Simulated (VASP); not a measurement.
Wanted: the native input for a VASP 6.6.1 run.

```
Task                   : single point
Functional             : PBE
Potentials or basis    : VASP PAW PBE potentials, release 64 (C)
Cutoff                 : 600 eV
k mesh                 : 11 × 11 × 4
Occupations            : fermi-dirac, width 0.1 eV
Spin                   : no spin polarisation
Dipole correction      : no
Further INCAR settings : ALGO = Normal; EDIFF = 1e-06; NBANDS = 16
```

The structure of C lies in POSCAR:

```
C
1.0
    2.4700000000      0.0000000000      0.0000000000
   -1.2350000000      2.1390827473      0.0000000000
    0.0000000000      0.0000000000      6.7900000000
C
4
Direct
    0.0000000000      0.0000000000      0.0000000000
    0.0000000000      0.0000000000      0.5000000000
    0.3333333333      0.6666666667      0.0050000000
    0.6666666667      0.3333333333      0.5050000000
```

The input as run:

INCAR

```
SYSTEM = C
PREC = Accurate ; ENCUT = 600
EDIFF = 1E-6 ; ISMEAR = -1
SIGMA = 0.1 ; LREAL = .FALSE.
LASPH = .TRUE. ; NELM = 120
ALGO = Normal ; ISIF = 2
LWAVE = .FALSE. ; LCHARG = .FALSE.
GGA = PE ; NBANDS = 16
GGA_COMPAT = .FALSE.
```

KPOINTS

```
regular mesh
0
G
  11 11 4
  0 0 0
```

Potentials or basis: VASP PAW PBE potentials, release 64 (C).

Launch:

```bash
$ cat potpaw_PBE.64/C/POTCAR > POTCAR
$ mpirun -np 1 vasp_std > vasp.out
```

Results of the run:

```yaml
Pressure: -0.4 GPa
Largest_force: 0.568 eV/Å
```

Caveat: this functional lacks dispersion, which binds layers or chains, so the pressure and a relaxed spacing across them are unreliable.

It took 29 s on 1 thread of Intel Xeon 8481C (shared host), peak memory 0.16 GiB.
